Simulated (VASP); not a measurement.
**InSi7O15 (a cell with a defect): single point with PBE**

InSi7O15 (a cell with a defect):

```
Si In O
1.0
     0.00000    5.08139    7.09441
     5.08139    0.00000    7.09441
     5.08139    5.08139    0.00000
Si In O
7 1 15
Direct
  0.28643 0.21137 0.50988
  0.74806 0.72529 0.01815
  0.06502 0.62530 0.20434
  0.64223 0.07884 0.63085
  0.34190 0.90740 0.35912
  0.90231 0.35446 0.85852
  0.99085 0.00527 0.24224
  0.54283 0.50098 0.64221
  0.14846 0.24509 0.74347
  0.59310 0.75043 0.24992
  0.00783 0.84941 0.14558
  0.52998 0.04501 0.52958
  0.97949 0.59173 0.08075
  0.22534 0.92059 0.22015
  0.81167 0.35320 0.70660
  0.86844 0.23279 0.09771
  0.30841 0.80042 0.60284
  0.25745 0.13939 0.35734
  0.78236 0.58917 0.88801
  0.48601 0.32495 0.62342
  0.87489 0.99361 0.48408
  0.21162 0.45324 0.36443
  0.67229 0.95190 0.87072
```

* Program: VASP 6.6.1
* Task: single point
* Functional: PBE
* Potentials or basis: VASP PAW PBE potentials, release 64 (Si, In_d, O)
* Cutoff: 520 eV
* k mesh: 1 × 1 × 1
* Occupations: fermi-dirac, width 0.01 eV
* Spin: no spin polarisation
* Dipole correction: no
* Charge: 1
* Further INCAR settings: ALGO = Normal; EDIFF = 1e-06; NBANDS = 82; NELECT = 130.0

```
Largest force : 0.085 eV/Å
```

Forces in eV/Å, atoms in the order of the input:
```
Si  -0.005 -0.041  0.058
Si   0.001  0.023 -0.022
Si  -0.023 -0.044  0.024
Si  -0.020  0.045 -0.070
Si  -0.044  0.000 -0.010
Si   0.036  0.056  0.038
Si  -0.058  0.039 -0.016
In   0.023 -0.003  0.013
O    0.011  0.016 -0.026
O    0.007 -0.016  0.015
O    0.057  0.050  0.025
O   -0.026  0.006 -0.023
O    0.006 -0.019 -0.052
O   -0.001 -0.041  0.049
O   -0.036 -0.052  0.029
O    0.016 -0.063 -0.040
O    0.048  0.004 -0.037
O   -0.015  0.029 -0.008
O   -0.013  0.008 -0.008
O    0.055 -0.030 -0.001
O    0.036 -0.046  0.020
O   -0.019  0.057 -0.021
O   -0.038  0.022  0.061
```

Levels at points of the mesh, in eV from the Fermi level:
```
           k point  band 63  band 64  band 65  band 66  band 67  band 68
(0.00, 0.00, 0.00)    -0.61    -0.46    -0.31     3.25     4.66     4.90
```

It took 110 s on 1 thread of Intel Xeon 8481C, with other jobs on the host, peak memory 0.55 GiB.

Caveat: the k points lie up to 0.98 Å⁻¹ apart, too coarse for converged energies, forces and pressures; the cell carries a net charge on a neutralising background, which shifts energy and pressure; the cell is charged against a uniform background, so pressure and absolute levels hang on convention; spin-orbit coupling is left out, which moves the levels of the heavy elements.
